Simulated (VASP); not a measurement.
Here is a VASP 6.6.1 calculation.

The input INCAR:

```
SYSTEM = CaS2
ALGO = Normal ; EDIFF = 1E-6
ENCUT = 500 ; GGA = PE
GGA_COMPAT = .FALSE. ; ISIF = 2
ISMEAR = -1 ; LASPH = .TRUE.
LCHARG = .FALSE. ; LREAL = .FALSE.
LWAVE = .FALSE. ; NBANDS = 31
NELM = 120 ; PREC = Accurate
SIGMA = 0.0122
```

KPOINTS

```
Automatic mesh
0
Gamma
  4 3 3
  0 0 0.5
```

File POSCAR:

```
CaS2
1.0
    0.0088410000      4.7875100000     -0.0075050000
    3.7265940000     -2.3934250000      4.1301210000
    3.7199750000      2.4071400000     -4.1163330000
S Ca
4 2
Direct
    0.3257380000      0.3035920000      0.0826900000
    0.3292330000      0.9160200000      0.6952110000
    0.7132410000      0.1566160000      0.3129180000
    0.6368890000      0.6994410000      0.8591660000
    0.8598410000      0.6170560000      0.3581890000
    0.1472150000      0.3617460000      0.5971510000
```

Potentials or basis: VASP PAW PBE potentials, release 64 (S, Ca_sv).

Command:

```bash
$ cat potpaw_PBE.64/S/POTCAR potpaw_PBE.64/Ca_sv/POTCAR > POTCAR
$ mpirun -np 1 vasp_std > vasp.out
```

**Question.** Estimate the pressure.

**Answer.** -1.6 GPa.

**Question.** What does it give for the band gap on the k mesh?

**Answer.** 0.04 eV (least direct gap 0.17 eV).

**Question.** What does it give for the largest force?

**Answer.** 2.335 eV/Å.

Stress tensor (GPa, compression positive):
```
-2.48 -0.32  0.86
-0.32 -2.65  1.40
 0.86  1.40  0.22
```

Caveat: a shifted mesh leaves out Γ, where band edges can lie; forces of over 1 eV/Å act on the atoms, so gaps and moduli don't describe the material at rest. A k mesh can miss the band edges.

Time and hardware: the PBE single point behind this (6 atoms in its input) took 2.1 min of wall time on one MPI rank of Intel Xeon 8481C. The host was shared with other jobs.
